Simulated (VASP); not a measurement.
Set up this calculation in VASP 6.6.1, as the native input.

* Task: single point
* Functional: LDA
* Potentials or basis: VASP PAW LDA potentials, release 64 (Mg)
* Cutoff: 520 eV
* k mesh: 18 × 18 × 18
* Occupations: gaussian, width 0.15 eV
* Spin: no spin polarisation
* Dipole correction: no
* Further INCAR settings: ALGO = Normal; EDIFF = 1e-06; NBANDS = 7

The structure of Mg lies in POSCAR:

```
Mg
1.0
   -1.8170836091      1.8170836091      1.8614027215
    1.8170836091     -1.8170836091      1.8614027215
    1.8170836091      1.8170836091     -1.8614027215
Mg
1
Direct
    0.0000000000      0.0000000000      0.0000000000
```

This cell differs from its parent crystal: strain +0.025 along x and y, +0.050 along z.

These files were run (other wordings do the same):

INCAR

```
ALGO     = Normal         # electronic algorithm
EDIFF    = 1E-6           # SCF threshold, eV
ENCUT    = 520            # plane-wave cutoff, eV
ISIF     = 2              # what is computed and relaxed
ISMEAR   = 0              # smearing method
LASPH    = T              # aspherical terms in the spheres
LCHARG   = T              # write CHGCAR
LELF     = T              # ELF
LREAL    = F              # projectors in reciprocal space
LVHAR    = T            
LWAVE    = F              # write WAVECAR
NBANDS   = 7              # bands
NELM     = 60             # most SCF steps
PREC     = Accurate       # precision mode
SIGMA    = 0.15           # smearing width, eV
```

KPOINTS

```
k-points
0
Gamma
  18 18 18
```

Potentials or basis: VASP PAW LDA potentials, release 64 (Mg).

Run with:

```bash
$ cat potpaw_LDA.64/Mg/POTCAR > POTCAR
$ mpirun -np 1 vasp_std > vasp.out
```

It gave:

```yaml
Pressure: -4.2 GPa
Band_gap_on_the_k_mesh: zero (bands 1 and 2 overlap by 4.29 eV)
```

Caveat: the cell differs from its parent crystal (strain +0.025 along x and y, +0.050 along z); the cell stands under tension.

It took 27 s on 1 thread of Intel Xeon 8481C (shared host), peak memory 0.2 GiB.
